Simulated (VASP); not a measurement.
# SrO (Fm-3m) in VASP: a series of runs

The runs below take SrO through single point, with PBE.

All numbers are computed with VASP 6.6.1; they aren't measurements. Logs are shortened: lines on timing, memory, paths and dates and some standing lists are left out, and cuts for length are marked.

## Step 1: The cell of the first run

Symmetry: Fm-3m, No. 225, cubic system. The conventional cell has a = 4.893 Å, b = 4.893 Å, c = 4.893 Å, α = 90.00°, β = 90.00°, γ = 90.00°. Sr (site symmetry m-3m) has 6 O at 2.45 Å within 3.2 Å. O (site symmetry m-3m) has 6 Sr at 2.45 Å within 3.2 Å.

## Step 2: Single point, PBE

File INCAR:

```
SYSTEM = SrO
  PREC = Accurate
  ENCUT = 600
  EDIFF = 1E-6
  ISMEAR = 0
  SIGMA = 0.01
  LREAL = .False.
  LASPH = .True.
  NELM = 120
  ALGO = Normal
  ISIF = 2
  LWAVE = .False.
  LCHARG = .False.
  GGA = PE
  NBANDS = 15
  GGA_COMPAT = .False.
```

File KPOINTS:

```
Automatic mesh
0
Gamma
  2 2 2
  0 0 0
```

File POSCAR:

```
SrO
1.0
    0.0000000000      2.4464590100      2.4464590100
    2.4464590100      0.0000000000      2.4464590100
    2.4464590100      2.4464590100      0.0000000000
Sr O
1 1
Direct
    0.0000000000      0.0000000000      0.0000000000
    0.5000000000      0.5000000000      0.5000000000
```

Potentials or basis: VASP PAW PBE potentials, release 64 (Sr_sv, O).

Launch:

```console
> cat potpaw_PBE.64/Sr_sv/POTCAR potpaw_PBE.64/O/POTCAR > POTCAR
> mpirun -np 1 vasp_std > vasp.out
```

OUTCAR:

```text
SYSTEM = SrO
   PREC = Accurate
   ENCUT = 600
   EDIFF = 1E-6
   ISMEAR = 0
   LREAL = .False.
   LASPH = .True.
   NELM = 120
   ISIF = 2
   GGA = PE

 ion  position               nearest neighbor table
   1  0.000  0.000  0.000-   2 2.45   2 2.45   2 2.45   2 2.45   2 2.45   2 2.45
   2  0.500  0.500  0.500-   1 2.45   1 2.45   1 2.45   1 2.45   1 2.45   1 2.45

  LATTYP: Found a face centered cubic cell.
 ALAT       =     4.8929180200

  Lattice vectors:

 A1 = (   0.0000000000,   2.4464590100,   2.4464590100)
 A2 = (   2.4464590100,   0.0000000000,   2.4464590100)
 A3 = (   2.4464590100,   2.4464590100,   0.0000000000)

Analysis of symmetry for initial positions (statically):
=====================================================================
 Subroutine PRICEL returns:
 Original cell was already a primitive cell.

 Routine SETGRP: Setting up the symmetry group for a
 face centered cubic supercell.

 Subroutine GETGRP returns: Found 48 space group operations
 (whereof 48 operations were pure point group operations)
 out of a pool of 48 trial point group operations.

The static configuration has the point symmetry O_h .

Analysis of symmetry for dynamics (positions and initial velocities):
=====================================================================
 Subroutine PRICEL returns:
 Original cell was already a primitive cell.

 Routine SETGRP: Setting up the symmetry group for a
 face centered cubic supercell.

 Subroutine GETGRP returns: Found 48 space group operations
 (whereof 48 operations were pure point group operations)
 out of a pool of 48 trial point group operations.

The dynamic configuration has the point symmetry O_h .

 Subroutine INISYM returns: Found 48 space group operations
 (whereof 48 operations are pure point group operations),
 and found     1 'primitive' translations

----------------------------------------------------------------------------------------

                                     Primitive cell

  volume of cell :      29.2849

  direct lattice vectors                    reciprocal lattice vectors
     0.000000000  2.446459010  2.446459010    -0.204377019  0.204377019  0.204377019
     2.446459010  0.000000000  2.446459010     0.204377019 -0.204377019  0.204377019
     2.446459010  2.446459010  0.000000000     0.204377019  0.204377019 -0.204377019

  length of vectors
     3.459815512  3.459815512  3.459815512     0.353991381  0.353991381  0.353991381

  position of ions in fractional coordinates (direct lattice)
     0.000000000  0.000000000  0.000000000
     0.500000000  0.500000000  0.500000000

  ion indices of the primitive-cell ions
   primitive index   ion index
                 1           1
                 2           2

----------------------------------------------------------------------------------------

 KPOINTS: Automatic mesh

Automatic generation of k-mesh.
 Grid dimensions read from file:
 generate k-points for:    2    2    2

 Generating k-lattice:

  Cartesian coordinates                     Fractional coordinates (reciprocal lattice)
    -0.102188510  0.102188510  0.102188510     0.500000000  0.000000000  0.000000000
     0.102188510 -0.102188510  0.102188510     0.000000000  0.500000000  0.000000000
     0.102188510  0.102188510 -0.102188510     0.000000000  0.000000000  0.500000000

  Length of vectors
     0.176995691  0.176995691  0.176995691

  Shift w.r.t. Gamma in fractional coordinates (k-lattice)
     0.000000000  0.000000000  0.000000000

 Subroutine IBZKPT returns following result:
 ===========================================

 Found      3 irreducible k-points:

 Following reciprocal coordinates:
            Coordinates               Weight
  0.000000  0.000000  0.000000      1.000000
  0.500000  0.000000  0.000000      4.000000
  0.500000  0.500000  0.000000      3.000000
   k-points           NKPTS =      3   k-points in BZ     NKDIM =      3   number of bands    NBANDS=     15
   number of dos      NEDOS =    301   number of ions     NIONS =      2
   total plane-waves  NPLWV =  21952
   dimension x,y,z NGX =    28 NGY =   28 NGZ =   28
   dimension x,y,z NGXF=    56 NGYF=   56 NGZF=   56
   ions per type =               1   1
   NGX,Y,Z   is equivalent  to a cutoff of  13.45, 13.45, 13.45 a.u.
   NGXF,Y,Z  is equivalent  to a cutoff of  26.91, 26.91, 26.91 a.u.
 SYSTEM =  SrO
   PREC   = accura    normal or accurate (medium, high low for compatibility)
   ISTART =      0    job   : 0-new  1-cont  2-samecut
   ICHARG =      2    charge: 1-file 2-atom 10-const
   ISPIN  =      1    spin polarized calculation?
   LNONCOLLINEAR =      F non collinear calculations
   LSORBIT =      F    spin-orbit coupling
   LASPH  =      T    aspherical Exc in radial PAW
   ENCUT  =  600.0 eV  44.10 Ry    6.64 a.u.   6.91  6.91  6.91*2*pi/ulx,y,z
   NELM   =    120;   NELMIN=  2; NELMDL= -5     # of ELM steps
   EDIFF  = 0.1E-05   stopping-criterion for ELM
   LREAL  =      F    real-space projection
   EDIFFG = 0.1E-04   stopping-criterion for IOM
   NSW    =      0    number of steps for IOM
   IBRION =     -1    ionic relax: 0-MD 1-quasi-New 2-CG
   NFREE  =      0    steps in history (QN), initial steepest desc. (CG)
   ISIF   =      2    stress and relaxation
   ISYM   =      2    0-nonsym 1-usesym 2-fastsym
   POTIM  = 0.5000    time-step for ionic-motion
   TEBEG  =    0.0;   TEEND  =   0.0 temperature during run
   PSTRESS=    0.0 pullay stress
   NELECT =      16.0000    total number of electrons
   NUPDOWN=      -1.0000    fix difference up-down
   EMIN   =  10.00;   EMAX   =-10.00  energy-range for DOS
   EFERMI =   0.00;   METHOD = LEGACY
   ISMEAR =     0;   SIGMA  =   0.01  broadening in eV -4-tet -1-fermi 0-gaus
   EFERMI_NEDOS =   21; number of points for ismear=-14 and -15
   IALGO  =     38    algorithm
   IMIX   =      4    mixing-type and parameters
     AMIX     =   0.40;   BMIX     =  1.00
     AMIX_MAG =   1.60;   BMIX_MAG =  1.00
  volume/ion in A,a.u.               =      14.64        98.81
  Fermi-wavevector in a.u.,A,eV,Ry     =   1.338341  2.529098 24.370177  1.791157
  Thomas-Fermi vector in A             =   2.466819
   LORBIT       =      0    0 simple, 1 ext, 2 COOP (PROOUT), +10 PAW based schemes
   GGA     = PE    functional components
   LHFCALC =     F    Hartree Fock is set to
   AEXX    =    0.0000 exact exchange contribution
   IVDW    =     0    specifies the selected vdW correction
   LEPSILON=     F    determine dielectric tensor
   LRPA    =     F    only Hartree local field effects (RPA)
 non-spin polarized calculation
 Gauss-broadening in eV      SIGMA  =   0.01
  energy-cutoff  :      600.00
  volume of cell :       29.28
 maximum number of plane-waves:       982
 NGX is ok and might be reduce to    28
   NGX = 13   NGY = 13   NGZ = 13

 number of electron      16.0000004 magnetization

 Free energy of the ion-electron system (eV)
  ---------------------------------------------------
  ext. energy  EPLUGINS =         0.00000000
  ---------------------------------------------------
  free energy    TOTEN  =       -11.45848296 eV

  energy without entropy =      -11.45848296  energy(sigma->0) =      -11.45848296

 E-fermi :   2.8024     XC(G=0): -10.7238

 val. band max:        2.7139953020   @ k =   0.5000   0.5000   0.0000
 cond. band min:       5.5610486859   @ k =   0.5000   0.5000   0.0000
 fundamental gap:      2.8470533838
 Fermi energy:         2.8024194051

 k-point     1 :       0.0000    0.0000    0.0000
  band No.  band energies     occupation
      1     -29.5784      2.00000
      2     -12.5868      2.00000
      3     -10.9981      2.00000
      4     -10.9981      2.00000
      5     -10.9981      2.00000
      6       2.6819      2.00000
      7       2.6819      2.00000
      8       2.6819      2.00000
      9       7.6563      0.00000
     10       8.9254      0.00000
     11       8.9254      0.00000
     12       8.9254      0.00000
     13      11.4514      0.00000
     14      11.4514      0.00000
     15      15.9133      0.00000

 k-point     2 :       0.5000    0.0000    0.0000
  band No.  band energies     occupation
      1     -29.3167      2.00000
      2     -14.6095      2.00000
      3     -11.1093      2.00000
      4     -11.1093      2.00000
      5      -9.5355      2.00000
      6       0.1232      2.00000
      7       1.1665      2.00000
      8       1.1665      2.00000
      9       9.7490      0.00000
     10      12.1624      0.00000
     11      12.1624      0.00000
     12      12.1903      0.00000
     13      15.8716      0.00000
     14      15.8716      0.00000
     15      19.5890      0.00000

 k-point     3 :       0.5000    0.5000    0.0000
  band No.  band energies     occupation
      1     -29.2435      2.00000
      2     -12.6749      2.00000
      3     -12.4913      2.00000
      4     -11.5718      2.00000
      5     -11.5718      2.00000
      6       2.5408      2.00000
      7       2.7140      2.00000
      8       2.7140      2.00000
      9       5.5610      0.00000
     10      11.4831      0.00000
     11      13.5858      0.00000
     12      14.3358      0.00000
     13      14.7226      0.00000
     14      14.7226      0.00000
     15      18.2512      0.00000

------------------------ aborting loop because EDIFF is reached ----------------------------------------

  FORCE on cell =-STRESS in cart. coord.  units (eV):
  Direction    XX          YY          ZZ          XY          YZ          ZX
  --------------------------------------------------------------------------------------
  -------------------------------------------------------------------------------------
  Total        4.4856276      4.4856276      4.4856276      0.0000000      0.0000000      0.0000000
  in kB      245.4087074    245.4087074    245.4087074      0.0000000      0.0000000      0.0000000
  external PRESSURE =     245.4087074 kB  Pullay stress =       0.0000000 kB

 VOLUME and BASIS-vectors are now :
 -----------------------------------------------------------------------------
  energy-cutoff  :      600.00
  volume of cell :       29.28
      direct lattice vectors                 reciprocal lattice vectors
     0.000000000  2.446459010  2.446459010    -0.204377019  0.204377019  0.204377019
     2.446459010  0.000000000  2.446459010     0.204377019 -0.204377019  0.204377019
     2.446459010  2.446459010  0.000000000     0.204377019  0.204377019 -0.204377019

 POSITION                                       TOTAL-FORCE (eV/Angst)
 -----------------------------------------------------------------------------------
      0.00000      0.00000      0.00000        -0.000000      0.000000      0.000000
      2.44646      2.44646      2.44646         0.000000     -0.000000     -0.000000
 -----------------------------------------------------------------------------------
    total drift:                                0.000000      0.000000      0.000000

  FREE ENERGIE OF THE ION-ELECTRON SYSTEM (eV)
  ---------------------------------------------------
  free  energy   TOTEN  =       -11.4584829596 eV

  energy  without entropy=      -11.4584829596  energy(sigma->0) =      -11.45848296
```

Wall time 3.1 s (1 thread of Intel Xeon 6975P-C (Granite Rapids), shared host); peak memory 0.15 GiB.

Results:

| Quantity | Value |
| --- | --- |
| Free energy | -11.4585 eV |
| Pressure | 24.5 GPa |
| Band gap on the k mesh | 2.85 eV |

Levels at points of the mesh, in eV from the valence-band top:
| k point | band 6 | band 7 | band 8 | band 9 | band 10 | band 11 |
| --- | --- | --- | --- | --- | --- | --- |
| (0.00, 0.00, 0.00) | -0.03 | -0.03 | -0.03 | 4.94 | 6.21 | 6.21 |
| (0.50, 0.00, 0.00) | -2.59 | -1.55 | -1.55 | 7.04 | 9.45 | 9.45 |
| (0.50, 0.50, 0.00) | -0.17 | 0.00 | 0.00 | 2.85 | 8.77 | 10.87 |

Caveat: the k points lie up to 1.11 Å⁻¹ apart, too coarse for converged energies, forces and pressures.

## Step 3: Single point, PBE

This run uses another cell than the first one, of 12.98 Å³/atom.

File INCAR:

```
SYSTEM = SrO
ALGO = Normal ; EDIFF = 1E-6
ENCUT = 600 ; GGA = PE
GGA_COMPAT = .FALSE. ; ISIF = 2
ISMEAR = 0 ; LASPH = .TRUE.
LCHARG = .FALSE. ; LREAL = .FALSE.
LWAVE = .FALSE. ; NBANDS = 15
NELM = 120 ; PREC = Accurate
SIGMA = 0.01
```

File KPOINTS:

```
k-points
0
G
  2 2 2
  0 0 0
```

File POSCAR:

```
SrO
1.0
    0.0000000000      2.3504189100      2.3504189100
    2.3504189100      0.0000000000      2.3504189100
    2.3504189100      2.3504189100      0.0000000000
Sr O
1 1
Direct
    0.0000000000      0.0000000000      0.0000000000
    0.5000000000      0.5000000000      0.5000000000
```

Potentials or basis: VASP PAW PBE potentials, release 64 (Sr_sv, O).

Launch:

```console
> cat potpaw_PBE.64/Sr_sv/POTCAR potpaw_PBE.64/O/POTCAR > POTCAR
> mpirun -np 1 vasp_std > vasp.out
```

Run time: 3.1 s. Hardware: 1 thread of Intel Xeon 6975P-C (Granite Rapids), shared host; peak memory 0.15 GiB.

Results (log left out):

* Free energy: -10.6806 eV
* Pressure: 52.7 GPa
* Band gap on the k mesh: 2.37 eV

Levels at points of the mesh, in eV from the valence-band top:
```
           k point  band 4  band 5  band 6  band 7  band 8  band 9  band 10  band 11  band 12  band 13
(0.00, 0.00, 0.00)  -13.47  -13.47   -0.26   -0.26   -0.26    5.79     6.13     6.13     6.13     8.99
(0.50, 0.00, 0.00)  -13.61  -11.82   -3.10   -2.13   -2.13    7.32     9.92     9.92    10.30    14.24
(0.50, 0.50, 0.00)  -14.29  -14.29   -0.06   -0.06    0.00    2.37     9.62    11.44    12.61    12.81
```

Caveat: the k points lie up to 1.16 Å⁻¹ apart, too coarse for converged energies, forces and pressures.

## Step 4: Single point, PBE

This run uses another cell than the first one, of 12.98 Å³/atom.

File INCAR:

```
PREC = Accurate
ENCUT = 600
EDIFF = 1E-6
ISMEAR = 0
SIGMA = 0.01
LREAL = F
LASPH = T
NELM = 120
ALGO = Normal
ISIF = 2
LWAVE = F
LCHARG = F
GGA = PE
NBANDS = 15
GGA_COMPAT = F
```

File KPOINTS:

```
Automatic mesh
0
Gamma
  3 3 3
```

POSCAR is that of step 3.

Launch:

```console
> cat potpaw_PBE.64/Sr_sv/POTCAR potpaw_PBE.64/O/POTCAR > POTCAR
> mpirun -np 1 vasp_std > vasp.out
```

Run time: 3.6 s. Hardware: 1 thread of Intel Xeon 6975P-C (Granite Rapids), shared host; peak memory 0.15 GiB.

The run converged. Its results:

* Free energy: -10.8788 eV
* Pressure: 52.1 GPa
* Band gap on the k mesh: 3.44 eV

Levels at points of the mesh, in eV from the valence-band top:
```tsv
k point	band 5	band 6	band 7	band 8	band 9	band 10	band 11	band 12
(0.00, 0.00, 0.00)	-12.98	-0.05	-0.05	-0.05	6.16	6.57	6.57	6.57
```

Caveat: the k points lie up to 0.77 Å⁻¹ apart; an odd mesh through Γ misses points on the zone boundary, where band edges can lie.

## Step 5: Single point, PBE

This run uses another cell than the first one, of 12.98 Å³/atom.

File INCAR:

```
SYSTEM = SrO
PREC = Accurate ; ENCUT = 600
EDIFF = 1E-6 ; ISMEAR = 0
SIGMA = 0.01 ; LREAL = .FALSE.
LASPH = .TRUE. ; NELM = 120
ALGO = Normal ; ISIF = 2
LWAVE = .FALSE. ; LCHARG = .FALSE.
GGA = PE ; NBANDS = 15
GGA_COMPAT = .FALSE.
```

File KPOINTS:

```
Automatic mesh
0
G
  3 3 3
  0 0 0
```

POSCAR is that of step 4.

Launch:

```console
> cat potpaw_PBE.64/Sr_sv/POTCAR potpaw_PBE.64/O/POTCAR > POTCAR
> mpirun -np 1 vasp_std > vasp.out
```

Run time: 4.8 s. Hardware: 1 thread of Intel Xeon 6975P-C (Granite Rapids), shared host; peak memory 0.15 GiB.

The run converged. Its results:

- Free energy: -10.8788 eV
- Pressure: 52.1 GPa
- Band gap on the k mesh: 3.44 eV

Levels at points of the mesh, in eV from the valence-band top:
```
           k point  band 4  band 5  band 6  band 7  band 8  band 9  band 10  band 11  band 12  band 13
(0.00, 0.00, 0.00)  -12.98  -12.98   -0.05   -0.05   -0.05    6.16     6.57     6.57     6.57     9.43
```

Caveat: the k points lie up to 0.77 Å⁻¹ apart; an odd mesh through Γ misses points on the zone boundary, where band edges can lie.

[end of part 1 of 2]
